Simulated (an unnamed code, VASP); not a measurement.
## Two plane-wave programs on TiCo3

File INCAR:

```
SYSTEM = TiCo3
PREC = Accurate ; ENCUT = 550
EDIFF = 1E-6 ; ISMEAR = -1
SIGMA = 0.05 ; LREAL = .False.
LASPH = .True. ; NELM = 300
ALGO = All ; ISIF = 2
LWAVE = .False. ; LCHARG = .True.
ISPIN = 2 ; MAGMOM = 2 2 2 1
LORBIT = 11 ; LMAXMIX = 4
GGA = PS ; LVHAR = .True.
NBANDS = 32 ; GGA_COMPAT = .False.
ISEARCH = 1 ; KPAR = 4
```

KPOINTS

```
regular mesh
0
Gamma
  8 8 8
  0 0 0
```

File POSCAR:

```
TiCo3
1.0
    3.5946496958      0.0000000000      0.0000000000
    0.0000000000      3.5946496958      0.0000000000
    0.0000000000      0.0000000000      3.5946496958
Co Ti
3 1
Direct
    0.5000000000      0.5000000000      0.0000000000
    0.5000000000      0.0000000000      0.5000000000
    0.0000000000      0.5000000000      0.5000000000
    0.0000000000      0.0000000000      0.0000000000
```

Contents of input.yaml:

```yaml
crystal:
  lattice:
    - [3.5946496958, 0.0, 0.0]
    - [0.0, 3.5946496958, 0.0]
    - [0.0, 0.0, 3.5946496958]
  atoms:
    - { symbol: Co, position: [0.5, 0.5, 0.0], spin: 2.0 }
    - { symbol: Co, position: [0.5, 0.0, 0.5], spin: 2.0 }
    - { symbol: Co, position: [0.0, 0.5, 0.5], spin: 2.0 }
    - { symbol: Ti, position: [0.0, 0.0, 0.0], spin: 1.0 }
hamiltonian:
  xc: pbesol
  pseudopotentials: { kind: paw }
magnetization:
  spin_polarized: true
kpoints:
  mp_grid: { grid: [8, 8, 8] }
scf:
  occupations: { method: fermi_dirac, width: 0.05 }
output:
  forces: true
  stress: true
  eigenvalues: true
```

Alike in both runs: task single point; functional PBEsol; k mesh 8 × 8 × 8; occupations fermi-dirac, width 0.05 eV; collinear spin.

|  | VASP | unnamed code |
| --- | --- | --- |
| version | VASP 6.6.1 | unnamed code |
| potentials or method | VASP PAW PBE potentials, release 64 (Co, Ti_sv) | unnamed-code PAW |
| plane-wave cutoff (eV) | 550 | 420 |
| valence electrons in the cell | 39 | 63 |

The unnamed code gave:

| Property | Result |
| --- | --- |
| gap on the k mesh at the Fermi level (eV) | none |
| pressure (GPa) | -7.5 |
| net moment per atom (μB) | 0.65 |
| size of the moment on the site where the two differ most (μB) | 0.36 |

Task: Estimate VASP's values.

Result: gap on the k mesh at the Fermi level (eV): none; pressure (GPa): -8.0; net moment per atom (μB): 0.65; size of the moment on the site where the two differ most (μB): 0.39.

VASP's potentials were made for PBE, not for PBEsol. Site moments also hang on the region over which each program counts them. A gap of «none» marks a metal or a gap that the smearing closes. With one functional, cell and mesh, what is left measures potentials, basis and numerics. VASP's potentials hold 39 valence electrons a cell and the unnamed code's 63, so a difference there can come from the potentials and not from the codes.

Time and hardware:

- unnamed code: 8.2 s of wall time on 1 thread of an Intel Xeon at 2.3 GHz, started by `dft run input.yaml --threads 1 --pin off --max-ram 3584MiB --backend cpu --events-out ev --progress --plain --runs-dir out`.

Each run was timed once on a shared host, so it is rough. A run may also have computed things that aren't shown. The unnamed code was a development build. These times show the scale of the cost.
